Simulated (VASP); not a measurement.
Wanted: the native input for a VASP 6.6.1 run.

| Quantity | Value |
| --- | --- |
| Task | single point |
| Functional | PBE |
| Potentials or basis | VASP PAW PBE potentials, release 64 (Ga_d, N) |
| Cutoff | 520 eV |
| k mesh | 3 × 3 × 3 |
| Occupations | gaussian, width 0.1 eV |
| Spin | no spin polarisation |
| Dipole correction | no |
| Further INCAR settings | ALGO = Normal; EDIFF = 1e-07; NBANDS = 66; ISYM = 0 |

The structure of GaN lies in POSCAR:

```
GaN
1.0
    5.2160525553      1.3338384274     -0.0400825824
    1.3531416453      5.5302825481      0.0017893543
   -0.0196490698     -0.0397892634      5.7040955838
Ga N
6 6
Direct
    0.6722248654      0.0792664884      0.3012716776
    0.5143428783      0.3670910402      0.8132940696
    0.0103795686      0.3955670498      0.1296452739
    1.1544664607      0.0890846410      0.6199052441
    0.6886539528      0.7115186772      0.6375692548
    0.3458173632      0.7544963695      0.1402168269
    0.3232647575      0.7563574744      0.7872663691
    0.5284354612      0.0993942957      0.6150049991
    0.7071369989      0.7094574102      0.2801930527
    0.3817865467      0.3822782854      0.1327564192
    0.8897288989      0.3785010625      0.8033822079
    1.0423702877      0.0702779627      0.2913115972
```

These files were run (other wordings do the same):

INCAR

```
  PREC = Accurate
  ENCUT = 520
  EDIFF = 1E-7
  ISMEAR = 0
  SIGMA = 0.1
  LREAL = False
  LASPH = True
  NELM = 60
  ALGO = Normal
  ISIF = 2
  LWAVE = False
  LCHARG = False
  GGA = PE
  NBANDS = 66
  ISYM = 0
```

KPOINTS

```
Automatic mesh
0
Gamma
  3 3 3
```

Potentials or basis: VASP PAW PBE potentials, release 64 (Ga_d, N).

Command:

```console
$ cat potpaw_PBE.64/Ga_d/POTCAR potpaw_PBE.64/N/POTCAR > POTCAR
$ mpirun -np 1 vasp_std > vasp.out
```

It gave:

| Property | Result |
| --- | --- |
| Pressure | 0.1 GPa |
| Largest force | 0.040 eV/Å |
| Band gap on the k mesh | 1.24 eV |

Caveat: the k points lie up to 0.44 Å⁻¹ apart.

Run time: 3.1 min on 1 thread of Intel(R) Xeon(R) Platinum 8559C (Emerald Rapids) (shared host), peak memory 0.28 GiB.
